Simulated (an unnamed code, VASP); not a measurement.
**YCr: VASP beside the unnamed code**

```xyz
8
Lattice="5.2417 0.0000 0.0000 0.0000 5.2417 0.0000 0.0000 0.0000 5.2417" Properties=species:S:1:pos:R:3 pbc="T T T"
Cr    4.4030    4.4030    4.4030
Cr    3.4595    0.8387    1.7822
Cr    1.7822    3.4595    0.8387
Cr    0.8387    1.7822    3.4595
Y     0.7338    0.7338    0.7338
Y     1.8870    4.5078    3.3547
Y     3.3547    1.8870    4.5078
Y     4.5078    3.3547    1.8870
```

Alike in both runs: task single point; functional r2SCAN; k mesh 5 × 5 × 5; no spin polarisation.

|  | VASP | unnamed code |
| --- | --- | --- |
| version | VASP 6.6.1 | unnamed code |
| potentials or method | VASP PAW PBE potentials, release 64 (Cr_pv, Y_sv) | PAW plane waves |
| plane-wave cutoff (eV) | 550 | 500 |
| occupations | methfessel-paxton of order 1, width 0.0139 eV | cold, width 0.0139 eV |
| valence electrons in the cell | 92 | 100 |

The unnamed code gave:

- pressure (GPa): 10.7
- rms of the force components (eV/Å): 0.584

Which values does VASP return?

Pressure (GPa): 11.0; rms of the force components (eV/Å): 0.593.

VASP's potentials were made for PBE, not for r2SCAN. Atom by atom the forces differ by 0.009 eV/Å (rms over components). VASP's potentials hold 92 valence electrons a cell and the unnamed code's 100, so a difference there can come from the potentials and not from the codes.
